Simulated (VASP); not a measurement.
# MoSeS (v_f.b) in VASP: single point with PBEsol+D3(BJ)

Aim: the single point of MoSeS (v_f.b) with PBEsol+D3(BJ).

All numbers are computed with VASP 6.6.1; they aren't measurements. Logs are shortened: lines on timing, memory, paths and dates and some standing lists are left out, and cuts for length are marked.

## Step 1: The cell of the first run

The cell holds a slab with vacuum, 3 atoms: a = 3.146 Å, b = 3.146 Å, c = 24.520 Å, α = 90.00°, β = 90.00°, γ = 120.00°.

## Step 2: Single point, PBEsol+D3(BJ)

INCAR

```
  PREC = Accurate
  ENCUT = 400
  EDIFF = 1E-6
  ISMEAR = 0
  SIGMA = 0.04
  LREAL = False
  LASPH = True
  NELM = 120
  ALGO = Normal
  ISIF = 2
  LWAVE = False
  LCHARG = False
  LDIPOL = True
  IDIPOL = 3
  DIPOL = 0.5 0.5 0.623
  GGA = PS
  IVDW = 12
  NBANDS = 20
  GGA_COMPAT = False
  NELMDL = -8
```

KPOINTS

```
regular mesh
0
Gamma
  12 12 1
```

POSCAR

```
MoSeS
1.0
    3.1462484848      0.0000000000      0.0000000000
   -1.5731242424      2.7247311145      0.0000000000
    0.0000000000      0.0000000000     24.5200000000
Se Mo S
1 1 1
Direct
    0.0000000000      0.0000000000      0.5559428071
    0.3333333333      0.6666666667      0.6257005672
    0.0000000000      0.0000000000      0.6885903808
```

Potentials or basis: VASP PAW PBE potentials, release 64 (Se, Mo_sv, S).

Launch:

```bash
cat potpaw_PBE.64/Se/POTCAR potpaw_PBE.64/Mo_sv/POTCAR potpaw_PBE.64/S/POTCAR > POTCAR
mpirun -np 1 vasp_std > vasp.out
```

OUTCAR:

```text
PREC = Accurate
   ENCUT = 400
   EDIFF = 1E-6
   ISMEAR = 0
   LREAL = False
   LASPH = True
   NELM = 120
   ISIF = 2
   GGA = PS
   IVDW = 12
   NELMDL = -8
 IVDW          = 12

 ion  position               nearest neighbor table
   1  0.000  0.000  0.556-   2 2.50   2 2.50   2 2.50
   2  0.333  0.667  0.626-   3 2.38   3 2.38   3 2.38   1 2.50   1 2.50   1 2.50
   3  0.000  0.000  0.689-   2 2.38   2 2.38   2 2.38

  LATTYP: Found a hexagonal cell.
 ALAT       =     3.1462484848
 C/A-ratio  =     7.7934086003

  Lattice vectors:

 A1 = (   3.1462484848,   0.0000000000,   0.0000000000)
 A2 = (  -1.5731242424,   2.7247311145,   0.0000000000)
 A3 = (   0.0000000000,   0.0000000000,  24.5200000000)

Analysis of symmetry for initial positions (statically):
=====================================================================
 Subroutine PRICEL returns:
 Original cell was already a primitive cell.

 Routine SETGRP: Setting up the symmetry group for a
 hexagonal supercell.

 Subroutine GETGRP returns: Found  6 space group operations
 (whereof  6 operations were pure point group operations)
 out of a pool of 24 trial point group operations.

The static configuration has the point symmetry C_3v.

Analysis of symmetry for dynamics (positions and initial velocities):
=====================================================================
 Subroutine PRICEL returns:
 Original cell was already a primitive cell.

 Routine SETGRP: Setting up the symmetry group for a
 hexagonal supercell.

 Subroutine GETGRP returns: Found  6 space group operations
 (whereof  6 operations were pure point group operations)
 out of a pool of 24 trial point group operations.

The dynamic configuration has the point symmetry C_3v.

 Subroutine INISYM returns: Found  6 space group operations
 (whereof  6 operations are pure point group operations),
 and found     1 'primitive' translations

----------------------------------------------------------------------------------------

                                     Primitive cell

  volume of cell :     210.2021

  direct lattice vectors                    reciprocal lattice vectors
     3.146248485  0.000000000  0.000000000     0.317838850  0.183504346  0.000000000
    -1.573124242  2.724731114  0.000000000     0.000000000  0.367008691  0.000000000
     0.000000000  0.000000000 24.520000000     0.000000000  0.000000000  0.040783034

  length of vectors
     3.146248485  3.146248485 24.520000000     0.367008691  0.367008691  0.040783034

  position of ions in fractional coordinates (direct lattice)
     0.000000000  0.000000000  0.555942807
     0.333333333  0.666666667  0.625700567
     0.000000000  0.000000000  0.688590381

  ion indices of the primitive-cell ions
   primitive index   ion index
                 1           1
                 2           2
                 3           3

----------------------------------------------------------------------------------------

 KPOINTS: regular mesh

Automatic generation of k-mesh.
 Grid dimensions read from file:
 generate k-points for:   12   12    1

 Generating k-lattice:

  Cartesian coordinates                     Fractional coordinates (reciprocal lattice)
     0.026486571  0.015292029  0.000000000     0.083333333  0.000000000  0.000000000
     0.000000000  0.030584058  0.000000000     0.000000000  0.083333333  0.000000000
     0.000000000  0.000000000  0.040783034     0.000000000  0.000000000  1.000000000

  Length of vectors
     0.030584058  0.030584058  0.040783034

  Shift w.r.t. Gamma in fractional coordinates (k-lattice)
     0.000000000  0.000000000  0.000000000

 Subroutine IBZKPT returns following result:
 ===========================================

 Found     19 irreducible k-points:

 Following reciprocal coordinates:
            Coordinates               Weight
  0.000000  0.000000  0.000000      1.000000
  0.083333  0.000000  0.000000      6.000000
  0.166667  0.000000  0.000000      6.000000
  0.250000  0.000000  0.000000      6.000000
  0.333333  0.000000  0.000000      6.000000
  0.416667  0.000000  0.000000      6.000000
[... 11 lines left out ...]
  0.333333  0.250000  0.000000     12.000000
  0.333333  0.333333  0.000000      2.000000
   k-points           NKPTS =     19   k-points in BZ     NKDIM =     19   number of bands    NBANDS=     20
   number of dos      NEDOS =    301   number of ions     NIONS =      3
   total plane-waves  NPLWV =  92160
   dimension x,y,z NGX =    24 NGY =   24 NGZ =  160
   dimension x,y,z NGXF=    48 NGYF=   48 NGZF=  320
   ions per type =               1   1   1
   NGX,Y,Z   is equivalent  to a cutoff of  12.68, 12.68, 10.85 a.u.
   NGXF,Y,Z  is equivalent  to a cutoff of  25.36, 25.36, 21.70 a.u.
 SYSTEM =  unknown system
   PREC   = accura    normal or accurate (medium, high low for compatibility)
   ISTART =      0    job   : 0-new  1-cont  2-samecut
   ICHARG =      2    charge: 1-file 2-atom 10-const
   ISPIN  =      1    spin polarized calculation?
   LNONCOLLINEAR =      F non collinear calculations
   LSORBIT =      F    spin-orbit coupling
   LASPH  =      T    aspherical Exc in radial PAW
   ENCUT  =  400.0 eV  29.40 Ry    5.42 a.u.   5.13  5.13 39.99*2*pi/ulx,y,z
   NELM   =    120;   NELMIN=  2; NELMDL= -8     # of ELM steps
   EDIFF  = 0.1E-05   stopping-criterion for ELM
   LREAL  =      F    real-space projection
   EDIFFG = 0.1E-04   stopping-criterion for IOM
   NSW    =      0    number of steps for IOM
   IBRION =     -1    ionic relax: 0-MD 1-quasi-New 2-CG
   NFREE  =      0    steps in history (QN), initial steepest desc. (CG)
   ISIF   =      2    stress and relaxation
   ISYM   =      2    0-nonsym 1-usesym 2-fastsym
   POTIM  = 0.5000    time-step for ionic-motion
   TEBEG  =    0.0;   TEEND  =   0.0 temperature during run
   PSTRESS=    0.0 pullay stress
   NELECT =      26.0000    total number of electrons
   NUPDOWN=      -1.0000    fix difference up-down
   EMIN   =  10.00;   EMAX   =-10.00  energy-range for DOS
   EFERMI =   0.00;   METHOD = LEGACY
   ISMEAR =     0;   SIGMA  =   0.04  broadening in eV -4-tet -1-fermi 0-gaus
   EFERMI_NEDOS =   21; number of points for ismear=-14 and -15
   IALGO  =     38    algorithm
   IMIX   =      4    mixing-type and parameters
     AMIX     =   0.40;   BMIX     =  1.00
     AMIX_MAG =   1.60;   BMIX_MAG =  1.00
  volume/ion in A,a.u.               =      70.07       472.84
  Fermi-wavevector in a.u.,A,eV,Ry     =   0.815681  1.541413  9.052434  0.665335
  Thomas-Fermi vector in A             =   1.925813
   LORBIT       =      0    0 simple, 1 ext, 2 COOP (PROOUT), +10 PAW based schemes
   GGA     = PS    functional components
   LHFCALC =     F    Hartree Fock is set to
   AEXX    =    0.0000 exact exchange contribution
   IVDW    =    12    specifies the selected vdW correction
   LEPSILON=     F    determine dielectric tensor
   LRPA    =     F    only Hartree local field effects (RPA)
 non-spin polarized calculation
 Gauss-broadening in eV      SIGMA  =   0.04
  energy-cutoff  :      400.00
  volume of cell :      210.20
 maximum number of plane-waves:      3847
 NGX is ok and might be reduce to    24
   NGX = 11   NGY = 11   NGZ = 79

 dipolmoment           0.000000      0.000000     -0.000020 electrons x Angstroem

 number of electron      25.9999999 magnetization

 dipolmoment           0.000000      0.000000      0.033692 electrons x Angstroem

 Free energy of the ion-electron system (eV)
  ---------------------------------------------------
  ext. energy  EPLUGINS =         0.00000000
  ---------------------------------------------------
  free energy    TOTEN  =       -22.44869128 eV

  energy without entropy =      -22.44869128  energy(sigma->0) =      -22.44869128

 E-fermi :  -2.1860     XC(G=0):  -3.2987

 val. band max:       -2.3725196999   @ k =   0.3333   0.3333   0.0000
 cond. band min:      -0.6905501973   @ k =   0.1667   0.1667   0.0000
 fundamental gap:      1.6819695027
 Fermi energy:        -2.1860046726

 k-point     1 :       0.0000    0.0000    0.0000
  band No.  band energies     occupation
      1     -62.9862      2.00000
      2     -37.2471      2.00000
      3     -36.9328      2.00000
      4     -36.9328      2.00000
      5     -16.9503      2.00000
      6     -15.5639      2.00000
[... 12 lines left out ...]
     19       3.2315      0.00000
     20       3.2549      0.00000

 k-point     2 :       0.0833    0.0000    0.0000
  band No.  band energies     occupation
      1     -62.9832      2.00000
      2     -37.2412      2.00000
      3     -36.9619      2.00000
      4     -36.9394      2.00000
      5     -16.8382      2.00000
      6     -15.5065      2.00000
[... 12 lines left out ...]
     19       3.3737      0.00000
     20       3.4268      0.00000

 k-point     3 :       0.1667    0.0000    0.0000
  band No.  band energies     occupation
      1     -62.9751      2.00000
      2     -37.2249      2.00000
      3     -37.0413      2.00000
      4     -36.9573      2.00000
      5     -16.5167      2.00000
      6     -15.3425      2.00000
[... 12 lines left out ...]
     19       3.7904      0.00000
     20       3.8465      0.00000

 k-point     4 :       0.2500    0.0000    0.0000
  band No.  band energies     occupation
      1     -62.9640      2.00000
      2     -37.2026      2.00000
      3     -37.1482      2.00000
      4     -36.9819      2.00000
      5     -16.0318      2.00000
      6     -15.0986      2.00000
[... 314 lines left out ...]
 k-point    18 :       0.3333    0.2500    0.0000
  band No.  band energies     occupation
      1     -62.9375      2.00000
      2     -37.2836      2.00000
      3     -37.1542      2.00000
      4     -37.1494      2.00000
      5     -14.5878      2.00000
      6     -14.3202      2.00000
[... 12 lines left out ...]
     19       5.6665      0.00000
     20       6.7263      0.00000

 k-point    19 :       0.3333    0.3333    0.0000
  band No.  band energies     occupation
      1     -62.9360      2.00000
      2     -37.2512      2.00000
      3     -37.2043      2.00000
      4     -37.1464      2.00000
      5     -14.4997      2.00000
      6     -14.2535      2.00000
[... 12 lines left out ...]
     19       4.8083      0.00000
     20       7.0937      0.00000

------------------------ aborting loop because EDIFF is reached ----------------------------------------

 vacuum level on the upper side and lower side of the slab       (xc-potential included)         0.339        -0.355

 Edisp (eV)   -0.82604

 E8    (eV) :    -0.5532

  FORCE on cell =-STRESS in cart. coord.  units (eV):
  Direction    XX          YY          ZZ          XY          YZ          ZX
  --------------------------------------------------------------------------------------
  -------------------------------------------------------------------------------------
  Total       0.85458     0.85458     0.12160     0.00000     0.00000     0.00000
  in kB       6.51371     6.51371     0.92686     0.00000     0.00000     0.00000
  external pressure =        4.65 kB  Pullay stress =        0.00 kB

 VOLUME and BASIS-vectors are now :
 -----------------------------------------------------------------------------
  energy-cutoff  :      400.00
  volume of cell :      210.20
      direct lattice vectors                 reciprocal lattice vectors
     3.146248485  0.000000000  0.000000000     0.317838850  0.183504346  0.000000000
    -1.573124242  2.724731114  0.000000000     0.000000000  0.367008691  0.000000000
     0.000000000  0.000000000 24.520000000     0.000000000  0.000000000  0.040783034

 POSITION                                       TOTAL-FORCE (eV/Angst)
 -----------------------------------------------------------------------------------
      0.00000      0.00000     13.63172         0.000000      0.000000     -0.134082
     -0.00000      1.81649     15.34218        -0.000000     -0.000000      0.127629
      0.00000      0.00000     16.88424         0.000000      0.000000      0.006454
 -----------------------------------------------------------------------------------
    total drift:                                0.000000     -0.000000     -0.000274

  FREE ENERGIE OF THE ION-ELECTRON SYSTEM (eV)
  ---------------------------------------------------
  free  energy   TOTEN  =       -23.2747341638 eV

  energy  without entropy=      -23.2747341638  energy(sigma->0) =      -23.27473416

 vacuum level on the upper side and lower side of the slab         3.576         2.865
```

Run time: 91 s. Hardware: 1 thread of AMD EPYC 7R13 (Zen 3), shared host; peak memory 0.27 GiB.

What came out:

```
Free energy                : -23.2747 eV
Largest force              : 0.134 eV/Å
Band gap on the k mesh     : 1.68 eV, indirect (least direct gap 1.91 eV)
Dispersion energy per atom : -0.275 eV
```

Forces on the atoms (eV/Å):
```
Se   0.000  0.000 -0.134
Mo   0.000  0.000  0.128
S    0.000  0.000  0.006
```

Caveat: the PAW data sets were made with another functional, which shifts forces and pressure a little.
